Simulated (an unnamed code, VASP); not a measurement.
## SiO2: VASP beside the unnamed code

The input INCAR:

```
PREC = Accurate ; ENCUT = 1340
EDIFF = 1E-6 ; ISMEAR = 0
SIGMA = 0.05 ; LREAL = F
LASPH = T ; NELM = 120
ALGO = Normal ; ISIF = 2
LWAVE = F ; LCHARG = F
NBANDS = 25 ; GGA_COMPAT = F
```

Contents of KPOINTS:

```
Automatic mesh
0
Gamma
  6 6 10
```

The input POSCAR:

```
SiO2
1.0
    3.8684602539      0.0000000000      0.0000000000
    0.0000000000      3.8684602539      0.0000000000
    0.0000000000      0.0000000000      2.9721380131
Si O
2 4
Direct
    0.5000000000      0.5000000000      0.5000000000
    0.0000000000      0.0000000000      0.0000000000
    0.6944252994      0.6944252994      0.0000000000
    0.1944252994      0.8055747006      0.5000000000
    0.3055747006      0.3055747006      0.0000000000
    0.8055747006      0.1944252994      0.5000000000
```

Input for the unnamed code:

```yaml
crystal:
  lattice:
    - [3.8684602539, 0.0, 0.0]
    - [0.0, 3.8684602539, 0.0]
    - [0.0, 0.0, 2.9721380131]
  atoms:
    - { symbol: Si, position: [0.5, 0.5, 0.5] }
    - { symbol: Si, position: [0.0, 0.0, 0.0] }
    - { symbol: O, position: [0.6944252994, 0.6944252994, 0.0] }
    - { symbol: O, position: [0.1944252994, 0.8055747006, 0.5] }
    - { symbol: O, position: [0.3055747006, 0.3055747006, 0.0] }
    - { symbol: O, position: [0.8055747006, 0.1944252994, 0.5] }
basis:
  ecutwfc: 520.0
kpoints:
  mp_grid: { grid: [6, 6, 10] }
hamiltonian:
  xc: lda
  pseudopotentials: { kind: paw, paw: { folder: soft_1 } }
scf:
  occupations: { method: gaussian, width: 0.05 }
output:
  forces: true
  stress: true
  eigenvalues: true
```

Alike in both runs: task single point; functional LDA; k mesh 6 × 6 × 10; occupations gaussian, width 0.05 eV; no spin polarisation.

|  | VASP | unnamed code |
| --- | --- | --- |
| version | VASP 6.6.1 | unnamed code |
| potentials or method | VASP PAW LDA potentials, release 64 (Si, O_h) | scalar-relativistic, plane waves, PAW |
| plane-wave cutoff (eV) | 1340 | 520 |
| valence electrons in the cell | 32 | 32 |

VASP gave:

- gap on the k mesh at the Fermi level (eV): 4.74
- least direct gap on the mesh (eV): 4.74
- pressure (GPa): 11.8
- traceless stress, the component that is largest in VASP (GPa): -49.82
- rms of the force components (eV/Å): 0.327

Q: Estimate the unnamed code's values.

A: gap on the k mesh at the Fermi level (eV): 4.77; least direct gap on the mesh (eV): 4.77; pressure (GPa): 11.2; traceless stress, the component that is largest in VASP (GPa): -49.78; rms of the force components (eV/Å): 0.338.

The unnamed code warns that its potentials were made for another functional, while VASP's fit it. LDA's correlation is that of Perdew and Zunger in VASP and of Perdew and Wang (1992) in the unnamed code. Atom by atom the forces differ by 0.011 eV/Å (rms over components).

How long it took:

|  | VASP | unnamed code |
| --- | --- | --- |
| wall time | not given | 4.4 s |
| run on | 1 core | 2 threads |
| processor | AMD EPYC 9R45 (Zen 5) | Arm Neoverse N1 |
| launch command | `mpirun -np 1 vasp_std > vasp.out` | `dft run input.yaml --threads 2 --pin off --max-ram 4096MiB --backend cpu --events-out ev --progress --plain --runs-dir out` |

Each time is that of a single run on a host shared with other jobs, which can slow it. A run may also have computed things that aren't shown. The unnamed code was a development build.
